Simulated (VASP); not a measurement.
Set up this calculation in VASP 6.6.1, as the native input.

| Item | Value |
| --- | --- |
| Task | single point |
| Functional | HSE06 |
| Potentials or basis | VASP PAW PBE potentials, release 64 (Pt, Se) |
| Cutoff | 520 eV |
| k mesh | 6 × 6 × 4 |
| Occupations | gaussian, width 0.01 eV |
| Spin | no spin polarisation |
| Dipole correction | no |
| Grid for exact exchange (PRECFOCK) | Normal |
| Further INCAR settings | ALGO = Normal; EDIFF = 1e-07; NBANDS = 18 |
| Share of exact exchange | 0.25 |
| Screening parameter | 0.2079 1/Å |

The system is PtSe2.

```
Pt Se
1.0
     3.57950    0.00000    0.00000
    -1.78975    3.09994    0.00000
     0.00000    0.00000    5.81649
Pt Se
1 2
Direct
  0.00000 0.00000 0.00000
  0.33333 0.66667 0.23794
  0.66667 0.33333 0.76206
```

This cell differs from its parent crystal: epitaxial xy strain -4.0%.

These files were run (other wordings do the same):

POSCAR

```
PtSe2
1.0
    3.5795043541      0.0000000000      0.0000000000
   -1.7897521770      3.0999417036      0.0000000000
    0.0000000000      0.0000000000      5.8164888559
Pt Se
1 2
Direct
    0.0000000000      0.0000000000      0.0000000000
    0.3333333333      0.6666666667      0.2379399976
    0.6666666667      0.3333333333      0.7620600024
```

INCAR.step1

```
PREC = Accurate
ENCUT = 520
EDIFF = 1E-5
ISMEAR = 0
SIGMA = 0.01
LREAL = False
LASPH = True
NELM = 100
ALGO = Normal
ISIF = 2
LWAVE = True
NBANDS = 18
GGA = PE
KPAR = 4
```

INCAR.step2

```
PREC = Accurate
ENCUT = 520
EDIFF = 1E-7
ISMEAR = 0
SIGMA = 0.01
LREAL = False
LASPH = True
NELM = 100
ALGO = Normal
ISIF = 2
LWAVE = False
LCHARG = True
GGA = PE
LHFCALC = True
HFSCREEN = 0.2079
PRECFOCK = Normal
LVHAR = True
NBANDS = 18
ISTART = 1
KPAR = 4
```

KPOINTS

```
regular mesh
0
Gamma
  6 6 4
```

Potentials or basis: VASP PAW PBE potentials, release 64 (Pt, Se).

Run with:

```console
$ cat potpaw_PBE.64/Pt/POTCAR potpaw_PBE.64/Se/POTCAR > POTCAR
$ cp INCAR.step1 INCAR
$ mpirun -np 4 vasp_std > vasp.out
$ cp INCAR.step2 INCAR
$ mpirun -np 4 vasp_std > vasp.out
```

It gave:

```
Pressure               : 3.8 GPa
Largest force          : 0.353 eV/Å
Band gap on the k mesh : 1.20 eV (least direct gap 1.86 eV)
```

Caveat: the cell differs from its parent crystal (epitaxial xy strain -4.0%); the stress differs along the axes, from -1 to 6 GPa; the PAW data sets were made with another functional, which shifts forces and pressure a little; spin-orbit coupling is left out, which moves the levels of the heavy elements; this functional lacks dispersion, which binds layers or chains, so the pressure and a relaxed spacing across them are unreliable.

It took 62 min on 4 MPI ranks on Oxide Virtual Turin-like Processor (shared host), peak memory 0.29 GiB a rank.
